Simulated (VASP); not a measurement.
Set up this calculation in VASP 6.6.1, as the native input.

```
Task                   : relaxation of shape and atoms at fixed volume
Functional             : PBEsol
Potentials or basis    : VASP PAW PBE potentials, release 64 (Th, Te)
Cutoff                 : 600 eV
k mesh                 : 4 × 4 × 4
Occupations            : gaussian, width 0.05 eV
Spin                   : no spin polarisation
Dipole correction      : no
Further INCAR settings : ALGO = Normal; EDIFF = 1e-06; IBRION = 2; EDIFFG = -0.01; NSW = 60; ISIF = 4
```

The structure of Th2Te3 lies in POSCAR:

```
Th2Te3
1.0
    4.3610001017      0.0000000000      0.0000000000
   -2.1805000509      3.7767368740      0.0000000000
    0.0000000000      0.0000000000     11.1766785191
Th Te
2 3
Direct
    0.3333333333      0.6666666667      0.1672401116
    0.6666666667      0.3333333333      0.8327598884
    0.0000000000      0.0000000000      0.0000000000
    0.3333333333      0.6666666667      0.6746465243
    0.6666666667      0.3333333333      0.3253534757
```

The input as run:

INCAR

```
PREC     = Accurate       # precision mode
ENCUT    = 600            # plane-wave cutoff, eV
EDIFF    = 1E-6           # SCF threshold, eV
ISMEAR   = 0              # smearing method
SIGMA    = 0.05           # smearing width, eV
LREAL    = F              # projectors in reciprocal space
LASPH    = T              # aspherical terms in the spheres
NELM     = 100            # most SCF steps
ALGO     = Normal         # electronic algorithm
ISIF     = 4              # what is computed and relaxed
LWAVE    = F              # write WAVECAR
LCHARG   = F              # write CHGCAR
GGA      = PS             # functional
IBRION   = 2              # ionic algorithm
NSW      = 60             # ionic steps
EDIFFG   = -0.01          # ionic threshold
```

KPOINTS

```
regular mesh
0
Gamma
  4 4 4
```

Potentials or basis: VASP PAW PBE potentials, release 64 (Th, Te).

Run with:

```sh
$ cat potpaw_PBE.64/Th/POTCAR potpaw_PBE.64/Te/POTCAR > POTCAR
$ mpirun -np 1 vasp_std > vasp.out
```

Results of the run:

The energy gained by relaxing is 4.8 meV/atom. The ionic steps are 13 and the pressure after relaxing is -0.7 GPa. The largest force after relaxing is 0.005 eV/Å. The band gap on the k mesh is 0.10 eV.

Caveat: the PAW data sets were made with another functional, which shifts forces and pressure a little; spin-orbit coupling is left out, which moves the levels of the heavy elements; this functional lacks dispersion, which binds layers or chains, so the pressure and a relaxed spacing across them are unreliable.

Run time: 6.7 min on 1 thread of AMD EPYC 9R45 (Zen 5), on a shared host, peak memory 0.35 GiB.
